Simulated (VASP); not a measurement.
Set up this calculation in VASP 6.6.1, as the native input.

| Quantity | Value |
| --- | --- |
| Task | single point |
| Functional | PBEsol |
| Potentials or basis | VASP PAW PBE potentials, release 64 (Be, C) |
| Cutoff | 520 eV |
| k mesh | 5 × 6 × 4 |
| Occupations | gaussian, width 0.15 eV |
| Spin | no spin polarisation |
| Dipole correction | no |
| Further INCAR settings | LREAL = Auto; ALGO = Normal; EDIFF = 1e-06; NBANDS = 32 |

The structure of Be16C (a cell with a defect) lies in POSCAR:

```
Be16C
1.0
   -2.2900000000     -3.9663960000      0.0000000000
    3.4350000000     -1.9831980000      0.0000000000
    0.0000000000      0.0000000000      7.1768600000
Be C
16 1
Direct
    0.7504540081      0.4993879704     -0.0062369894
    0.4802913146      0.3232952287      0.2417534967
    0.7500573379      0.4946891714      0.5187876035
    0.4939482484      0.3388222675      0.7563097232
    0.4940453405     -0.0055170801     -0.0064780419
    0.2503740988      0.8028281474      0.2420743891
    0.4809438233      0.0104222286      0.5075278046
    0.2504909018      0.8360763217      0.7557578105
    0.2505110963      0.4974146755     -0.0063459507
    0.0212176430      0.3240021550      0.2413694847
    0.2503560863      0.5307375364      0.5072197312
    0.0067268511      0.3390330390      0.7563210095
    0.0066341587     -0.0057294837     -0.0064854268
    0.7500570915      0.8387405355      0.2317247376
    0.0204785928      0.0098017402      0.5078859000
    0.7504512502      0.8341669179      0.7560788423
    0.7511747156      0.1678317609      0.3745794122
```

The input as run:

INCAR

```
PREC = Accurate ; ENCUT = 520
EDIFF = 1E-6 ; ISMEAR = 0
SIGMA = 0.15 ; LREAL = Auto
LASPH = True ; NELM = 60
ALGO = Normal ; ISIF = 2
LWAVE = False ; LCHARG = True
GGA = PS ; LELF = True
LVHAR = True ; NBANDS = 32
```

KPOINTS

```
Automatic mesh
0
Gamma
  5 6 4
```

Potentials or basis: VASP PAW PBE potentials, release 64 (Be, C).

Launch:

```console
$ cat potpaw_PBE.64/Be/POTCAR potpaw_PBE.64/C/POTCAR > POTCAR
$ mpirun -np 1 vasp_std > vasp.out
```

Results of the run:

```json
{
 "Pressure": "8.2 GPa",
 "Largest force": "0.030 eV/Å",
 "Band gap on the k mesh": "zero (bands 18 and 19 overlap by 1.08 eV)"
}
```

Caveat: the PAW data sets were made with another functional, which shifts forces and pressure a little.

Run time: 8.2 min on 1 thread of Oxide Virtual Turin-like Processor (shared host), peak memory 0.28 GiB.
